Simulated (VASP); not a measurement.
# Fe (Cmcm) in VASP: single point with PBE

Aim: the single point of Fe with PBE.

Program: VASP 6.6.1. These are calculated values, not measurements. Logs are shortened: lines on timing, memory, paths and dates and some standing lists are left out, and cuts for length are marked.

## (1) The cell of the first run

The structure is orthorhombic, space group Cmcm (No. 63). Conventional cell: a = 2.401 Å, b = 4.666 Å, c = 4.257 Å, α = 90.00°, β = 90.00°, γ = 90.00°. Fe (site symmetry m2m) has 12 Fe at 2.40 to 2.66 Å within 3.2 Å.

## (2) Single point, PBE, collinear spin, ferromagnetic start

INCAR reads:

```
PREC = Accurate
ENCUT = 520
EDIFF = 1E-7
ISMEAR = 0
SIGMA = 0.1
LREAL = F
LASPH = T
NELM = 150
ALGO = Fast
ISIF = 2
LWAVE = F
LCHARG = T
ISPIN = 2
MAGMOM = 2.69 2.69
LORBIT = 11
LMAXMIX = 4
GGA = PE
LELF = T
LVHAR = T
NBANDS = 19
```

KPOINTS reads:

```
regular mesh
0
Gamma
  20 20 10
```

POSCAR reads:

```
Fe
1.0
    1.2006076836     -2.3330044369      0.0000000000
    1.2006076836      2.3330044369      0.0000000000
    0.0000000000      0.0000000000      4.2567131706
Fe
2
Direct
    0.8623788086      0.1376211914      0.2500000000
    0.1376211914      0.8623788086      0.7500000000
```

Potentials or basis: VASP PAW PBE potentials, release 64 (Fe).

Started as:

```sh
> cat potpaw_PBE.64/Fe/POTCAR > POTCAR
> mpirun -np 1 vasp_std > vasp.out
```

OUTCAR:

```text
PREC = Accurate
   ENCUT = 520
   EDIFF = 1E-7
   ISMEAR = 0
   LREAL = F
   LASPH = T
   NELM = 150
   ISIF = 2
   ISPIN = 2
   LORBIT = 11
   GGA = PE

 ion  position               nearest neighbor table
   1  0.862  0.138  0.250-   2 2.49   2 2.49   2 2.66   2 2.66   2 2.66   2 2.66
   2  0.138  0.862  0.750-   1 2.49   1 2.49   1 2.66   1 2.66   1 2.66   1 2.66

  LATTYP: Found a base centered orthorhombic cell.
 ALAT       =     2.4012153672
 B/A-ratio  =     1.9431863287
 C/A-ratio  =     1.7727327706

  Lattice vectors:

 A1 = (   1.2006076836,  -2.3330044369,   0.0000000000)
 A2 = (   1.2006076836,   2.3330044369,   0.0000000000)
 A3 = (   0.0000000000,   0.0000000000,   4.2567131706)

Analysis of symmetry for initial positions (statically):
=====================================================================
 Subroutine PRICEL returns:
 Original cell was already a primitive cell.

 Routine SETGRP: Setting up the symmetry group for a
 base centered orthorhombic supercell.

 Subroutine GETGRP returns: Found  8 space group operations
 (whereof  4 operations were pure point group operations)
 out of a pool of  8 trial point group operations.

The static configuration has the point symmetry C_2h.
 The point group associated with its full space group is D_2h.

Analysis of symmetry for dynamics (positions and initial velocities):
=====================================================================
 Subroutine PRICEL returns:
 Original cell was already a primitive cell.

 Routine SETGRP: Setting up the symmetry group for a
 base centered orthorhombic supercell.

 Subroutine GETGRP returns: Found  8 space group operations
 (whereof  4 operations were pure point group operations)
 out of a pool of  8 trial point group operations.

The dynamic configuration has the point symmetry C_2h.
 The point group associated with its full space group is D_2h.

Analysis of structural, dynamic, and magnetic symmetry:
=====================================================================
 Subroutine PRICEL returns:
 Original cell was already a primitive cell.

 Routine SETGRP: Setting up the symmetry group for a
 base centered orthorhombic supercell.

 Subroutine GETGRP returns: Found  8 space group operations
 (whereof  4 operations were pure point group operations)
 out of a pool of  8 trial point group operations.

The overall configuration has the point symmetry C_2h.
 The point group associated with its full space group is D_2h.

 Subroutine INISYM returns: Found  8 space group operations
 (whereof  4 operations are pure point group operations),
 and found     1 'primitive' translations

----------------------------------------------------------------------------------------

                                     Primitive cell

  volume of cell :      23.8463

  direct lattice vectors                    reciprocal lattice vectors
     1.200607684 -2.333004437  0.000000000     0.416455772 -0.214315923  0.000000000
     1.200607684  2.333004437  0.000000000     0.416455772  0.214315923  0.000000000
     0.000000000  0.000000000  4.256713171     0.000000000  0.000000000  0.234923040

  length of vectors
     2.623808017  2.623808017  4.256713171     0.468366016  0.468366016  0.234923040

  position of ions in fractional coordinates (direct lattice)
     0.862378809  0.137621191  0.250000000
     0.137621191  0.862378809  0.750000000

  ion indices of the primitive-cell ions
   primitive index   ion index
                 1           1
                 2           2

----------------------------------------------------------------------------------------

 KPOINTS: regular mesh

Automatic generation of k-mesh.
 Grid dimensions read from file:
 generate k-points for:   20   20   10

 Generating k-lattice:

  Cartesian coordinates                     Fractional coordinates (reciprocal lattice)
     0.020822789 -0.010715796  0.000000000     0.050000000  0.000000000  0.000000000
     0.020822789  0.010715796  0.000000000     0.000000000  0.050000000  0.000000000
     0.000000000  0.000000000  0.023492304     0.000000000  0.000000000  0.100000000

  Length of vectors
     0.023418301  0.023418301  0.023492304

  Shift w.r.t. Gamma in fractional coordinates (k-lattice)
     0.000000000  0.000000000  0.000000000

 Subroutine IBZKPT returns following result:
 ===========================================

 Found    666 irreducible k-points:

 Following reciprocal coordinates:
            Coordinates               Weight
  0.000000  0.000000  0.000000      1.000000
  0.050000  0.000000  0.000000      4.000000
  0.100000  0.000000  0.000000      4.000000
  0.150000  0.000000  0.000000      4.000000
  0.200000  0.000000  0.000000      4.000000
  0.250000  0.000000  0.000000      4.000000
[... 16 lines left out ...]
 -0.400000  0.050000  0.000000      4.000000
 -0.350000  0.050000  0.000000      4.000000
 [... further k-points ...]
   k-points           NKPTS =    666   k-points in BZ     NKDIM =    666   number of bands    NBANDS=     19
   number of dos      NEDOS =    301   number of ions     NIONS =      2
   total plane-waves  NPLWV =  12800
   dimension x,y,z NGX =    20 NGY =   20 NGZ =   32
   dimension x,y,z NGXF=    40 NGYF=   40 NGZF=   64
   ions per type =               2
   NGX,Y,Z   is equivalent  to a cutoff of  12.67, 12.67, 12.50 a.u.
   NGXF,Y,Z  is equivalent  to a cutoff of  25.34, 25.34, 25.00 a.u.
 SYSTEM =  unknown system
   PREC   = accura    normal or accurate (medium, high low for compatibility)
   ISTART =      0    job   : 0-new  1-cont  2-samecut
   ICHARG =      2    charge: 1-file 2-atom 10-const
   ISPIN  =      2    spin polarized calculation?
   LNONCOLLINEAR =      F non collinear calculations
   LSORBIT =      F    spin-orbit coupling
   LASPH  =      T    aspherical Exc in radial PAW
   ENCUT  =  520.0 eV  38.22 Ry    6.18 a.u.   4.88  4.88  7.91*2*pi/ulx,y,z
   NELM   =    150;   NELMIN=  2; NELMDL= -5     # of ELM steps
   EDIFF  = 0.1E-06   stopping-criterion for ELM
   LREAL  =      F    real-space projection
   EDIFFG = 0.1E-05   stopping-criterion for IOM
   NSW    =      0    number of steps for IOM
   IBRION =     -1    ionic relax: 0-MD 1-quasi-New 2-CG
   NFREE  =      0    steps in history (QN), initial steepest desc. (CG)
   ISIF   =      2    stress and relaxation
   ISYM   =      2    0-nonsym 1-usesym 2-fastsym
   POTIM  = 0.5000    time-step for ionic-motion
   TEBEG  =    0.0;   TEEND  =   0.0 temperature during run
   PSTRESS=    0.0 pullay stress
   NELECT =      16.0000    total number of electrons
   NUPDOWN=      -1.0000    fix difference up-down
   EMIN   =  10.00;   EMAX   =-10.00  energy-range for DOS
   EFERMI =   0.00;   METHOD = LEGACY
   ISMEAR =     0;   SIGMA  =   0.10  broadening in eV -4-tet -1-fermi 0-gaus
   EFERMI_NEDOS =   21; number of points for ismear=-14 and -15
   IALGO  =     68    algorithm
   IMIX   =      4    mixing-type and parameters
     AMIX     =   0.40;   BMIX     =  1.00
     AMIX_MAG =   1.60;   BMIX_MAG =  1.00
  volume/ion in A,a.u.               =      11.92        80.46
  Fermi-wavevector in a.u.,A,eV,Ry     =   1.433203  2.708362 27.947343  2.054072
  Thomas-Fermi vector in A             =   2.552747
   LORBIT       =     11    0 simple, 1 ext, 2 COOP (PROOUT), +10 PAW based schemes
   GGA     = PE    functional components
   LHFCALC =     F    Hartree Fock is set to
   AEXX    =    0.0000 exact exchange contribution
   IVDW    =     0    specifies the selected vdW correction
   LEPSILON=     F    determine dielectric tensor
   LRPA    =     F    only Hartree local field effects (RPA)
 spin polarized calculation
 RMM-DIIS sequential band-by-band and
 Gauss-broadening in eV      SIGMA  =   0.10
  energy-cutoff  :      520.00
  volume of cell :       23.85
 maximum number of plane-waves:       664
   NGX =  9   NGY =  9   NGZ = 15

 number of electron      16.0000013 magnetization       5.0050442

 Free energy of the ion-electron system (eV)
  ---------------------------------------------------
  ext. energy  EPLUGINS =         0.00000000
  ---------------------------------------------------
  free energy    TOTEN  =       -16.16140128 eV

  energy without entropy =      -16.15097822  energy(sigma->0) =      -16.15618975

 E-fermi :   5.5632     XC(G=0): -12.8248

 val. band max:        5.5629615308   @ k =   0.5000   0.0500   0.3000
 cond. band min:       5.5635083582   @ k =   0.3500   0.0500   0.0000
 fundamental gap:      0.0005468274
 Fermi energy:         5.5632036524

 spin component 1

 k-point     1 :       0.0000    0.0000    0.0000
  band No.  band energies     occupation
      1      -2.8451      1.00000
      2       0.6878      1.00000
      3       2.6619      1.00000
      4       2.7471      1.00000
      5       3.4099      1.00000
      6       3.4785      1.00000
[... 11 lines left out ...]
     18      30.5026      0.00000
     19      31.8997      0.00000

 k-point     2 :       0.0500    0.0000    0.0000
  band No.  band energies     occupation
      1      -2.7537      1.00000
      2       0.7482      1.00000
      3       2.6870      1.00000
      4       2.8003      1.00000
      5       3.4229      1.00000
      6       3.4643      1.00000
[... 11 lines left out ...]
     18      29.8834      0.00000
     19      31.6256      0.00000

 k-point     3 :       0.1000    0.0000    0.0000
  band No.  band energies     occupation
      1      -2.4836      1.00000
      2       0.9183      1.00000
      3       2.7447      1.00000
      4       2.9588      1.00000
      5       3.3612      1.00000
      6       3.4363      1.00000
[... 434 lines left out ...]
      1       0.6491      1.00000
      2       1.3223      1.00000
      3       1.3340      1.00000
      4       3.0263      1.00000
      5       3.1702      1.00000
      6       3.4576      1.00000
[... 11 lines left out ...]
     18      25.7614      0.00000
     19      26.2051      0.00000

 k-point    24 :      -0.3500    0.0500    0.0000
  band No.  band energies     occupation
      1       0.1830      1.00000
      2       1.4658      1.00000
      3       1.5557      1.00000
      4       2.8898      1.00000
      5       3.0975      1.00000
      6       3.3886      1.00000
[... 11 lines left out ...]
     18      26.0937      0.00000
     19      27.0501      0.00000

 [... further k-points ...]

 spin component 2

 k-point     1 :       0.0000    0.0000    0.0000
  band No.  band energies     occupation
      1      -2.5932      1.00000
      2       1.9885      1.00000
      3       4.6952      1.00000
      4       4.7325      1.00000
      5       5.3152      0.99977
      6       5.8240      0.00011
[... 11 lines left out ...]
     18      30.8347      0.00000
     19      32.2308      0.00000

 k-point     2 :       0.0500    0.0000    0.0000
  band No.  band energies     occupation
      1      -2.5015      1.00000
      2       2.0602      1.00000
      3       4.7049      1.00000
      4       4.8044      1.00000
      5       5.1618      1.00000
      6       5.8407      0.00004
[... 11 lines left out ...]
     18      30.3864      0.00000
     19      31.8933      0.00000

 k-point     3 :       0.1000    0.0000    0.0000
  band No.  band energies     occupation
      1      -2.2298      1.00000
      2       2.2663      1.00000
      3       4.7544      1.00000
      4       4.8132      1.00000
      5       4.9817      1.00000
      6       5.8674      0.00001
[... 434 lines left out ...]
      1       1.4428      1.00000
      2       3.2161      1.00000
      3       3.2207      1.00000
      4       4.5753      1.00000
      5       5.4810      0.87759
      6       5.7458      0.00490
[... 11 lines left out ...]
     18      25.9475      0.00000
     19      26.9971      0.00000

 k-point    24 :      -0.3500    0.0500    0.0000
  band No.  band energies     occupation
      1       0.6933      1.00000
      2       3.3170      1.00000
      3       3.3938      1.00000
      4       4.5144      1.00000
      5       5.5332      0.66428
      6       5.6513      0.10653
[... 11 lines left out ...]
     18      26.3246      0.00000
     19      27.8832      0.00000

 [... further k-points ...]

------------------------ aborting loop because EDIFF is reached ----------------------------------------

  FORCE on cell =-STRESS in cart. coord.  units (eV):
  Direction    XX          YY          ZZ          XY          YZ          ZX
  --------------------------------------------------------------------------------------
  -------------------------------------------------------------------------------------
  Total       -0.0044638      0.0189495     -0.0009333      0.0000000     -0.0000000      0.0000000
  in kB       -0.2999142      1.2731730     -0.0627051      0.0000000     -0.0000000      0.0000000
  external PRESSURE =       0.3035179 kB  Pullay stress =       0.0000000 kB

 VOLUME and BASIS-vectors are now :
 -----------------------------------------------------------------------------
  energy-cutoff  :      520.00
  volume of cell :       23.85
      direct lattice vectors                 reciprocal lattice vectors
     1.200607684 -2.333004437  0.000000000     0.416455772 -0.214315923  0.000000000
     1.200607684  2.333004437  0.000000000     0.416455772  0.214315923  0.000000000
     0.000000000  0.000000000  4.256713171     0.000000000  0.000000000  0.234923040

 POSITION                                       TOTAL-FORCE (eV/Angst)
 -----------------------------------------------------------------------------------
      1.20061     -1.69086      1.06418         0.000000      0.004073     -0.000000
      1.20061      1.69086      3.19253         0.000000     -0.004073      0.000000
 -----------------------------------------------------------------------------------
    total drift:                               -0.000000      0.000000     -0.000000

  FREE ENERGIE OF THE ION-ELECTRON SYSTEM (eV)
  ---------------------------------------------------
  free  energy   TOTEN  =       -16.1614012801 eV

  energy  without entropy=      -16.1509782154  energy(sigma->0) =      -16.15618975

 total charge

# of ion       s       p       d       tot
------------------------------------------
    1        0.475   0.497   6.214   7.186
    2        0.475   0.497   6.214   7.186
--------------------------------------------------
tot          0.951   0.994  12.428  14.372

 magnetization (x)

# of ion       s       p       d       tot
------------------------------------------
    1       -0.013  -0.040   2.550   2.496
    2       -0.013  -0.040   2.550   2.496
--------------------------------------------------
tot         -0.027  -0.080   5.099   4.992
```

Wall time 4.2 min (1 thread of AMD EPYC 9R45 (Zen 5), shared host); peak memory 0.45 GiB.

Results:

| Item | Value |
| --- | --- |
| Free energy | -16.1614 eV |
| Pressure | 0.0 GPa |
| Largest force | 0.004 eV/Å |
| Net moment | 5.01 μB per cell |
| Site moments | Fe +2.50 μB |
| Valence electrons inside the program's atomic spheres | Fe 7.19 |

Forces on the atoms (eV/Å):
```
Fe   0.000  0.004  0.000
Fe   0.000 -0.004  0.000
```

Stress tensor (GPa, compression positive):
```
-0.03  0.00  0.00
 0.00  0.13  0.00
 0.00  0.00 -0.01
```
